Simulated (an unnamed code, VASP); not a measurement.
Two plane-wave programs on Be2Al

The input INCAR:

```
ALGO = Normal ; EDIFF = 1E-6
EDIFFG = -0.04 ; ENCUT = 600
GGA = PE ; IBRION = 2
ISIF = 3 ; ISMEAR = 0
IVDW = 12 ; LASPH = True
LCHARG = False ; LREAL = False
LWAVE = False ; NELM = 60
NSW = 90 ; PREC = Accurate
SIGMA = 0.1
```

The input KPOINTS:

```
k-points
0
Gamma
  6 6 4
```

File POSCAR:

```
Be2Al
1.0
    3.5242372600      0.0000000000      0.0000000000
   -1.7621186300      3.0520789900      0.0000000000
    0.0000000000      0.0000000000      3.9070480600
Be Al
2 1
Direct
    0.3333333300      0.6666666700      0.0000000000
    0.6666666700      0.3333333300      0.0000000000
    0.0000000000      0.0000000000      0.1707294200
```

Input for the unnamed code:

```yaml
crystal:
  lattice:
    - [3.52423726, 0.0, 0.0]
    - [-1.76211863, 3.05207899, 0.0]
    - [0.0, 0.0, 3.90704806]
  atoms:
    - { symbol: Be, position: [0.33333333, 0.66666667, 0.0] }
    - { symbol: Be, position: [0.66666667, 0.33333333, 0.0] }
    - { symbol: Al, position: [0.0, 0.0, 0.17072942] }
basis:
  ecutwfc: 420
kpoints:
  mp_grid: { grid: [6, 6, 4] }
hamiltonian:
  xc: pbe
  dispersion: d3bj
scf:
  occupations: { method: gaussian, width: 0.1 }
  lower_state_search: "off"
output:
  forces: true
  stress: true
  eigenvalues: true
relax:
  adjacent_minimum: "off"
  f_tol: 0.04
  max_steps: 70
  cell: { stress_tol: 0.4 }
```

Alike in both runs: task relaxation of cell and atoms; functional PBE; dispersion D3(BJ); k mesh 6 × 6 × 4; occupations gaussian, width 0.1 eV; no spin polarisation.

|  | VASP | unnamed code |
| --- | --- | --- |
| version | VASP 6.6.1 | unnamed code |
| potentials or method | VASP PAW PBE potentials, release 64 (Be, Al), cutoff 600 eV | scalar-relativistic, plane waves, PAW |
| valence electrons in the cell | 7 | 7 |

```csv
,VASP,unnamed code,unnamed code less VASP
"gap on the k mesh at the Fermi level, each at its own relaxed structure (eV)",none,none,-
relaxed volume (Å³/atom),10.52,10.51,-0.008
relaxed cell length with the largest relative difference (Å),3.622,3.620,-0.0015
```

A gap of «none» marks a metal or a gap that the smearing closes.

The k mesh is coarse, so the values compare programs but aren't converged. Noted on VASP's run: the volume moved by over 15 %.

Time and hardware:

|  | unnamed code | VASP |
| --- | --- | --- |
| wall time | 23 s | not given |
| run on | 1 thread | 1 core |
| processor | Intel Xeon Platinum 8488C (Sapphire Rapids) | Intel Xeon 8259CL |
| launch command | `dft run input.yaml --threads 1 --pin off --max-ram 2048MiB --backend cpu --events-out ev --progress --plain --runs-dir out` | `mpirun -np 1 vasp_std > vasp.out` |

Each time is that of a single run on a shared host, so it is rough. The unnamed code's time covers its whole relaxation, of 11 steps. The unnamed code was a development build. These times show the scale of the cost.
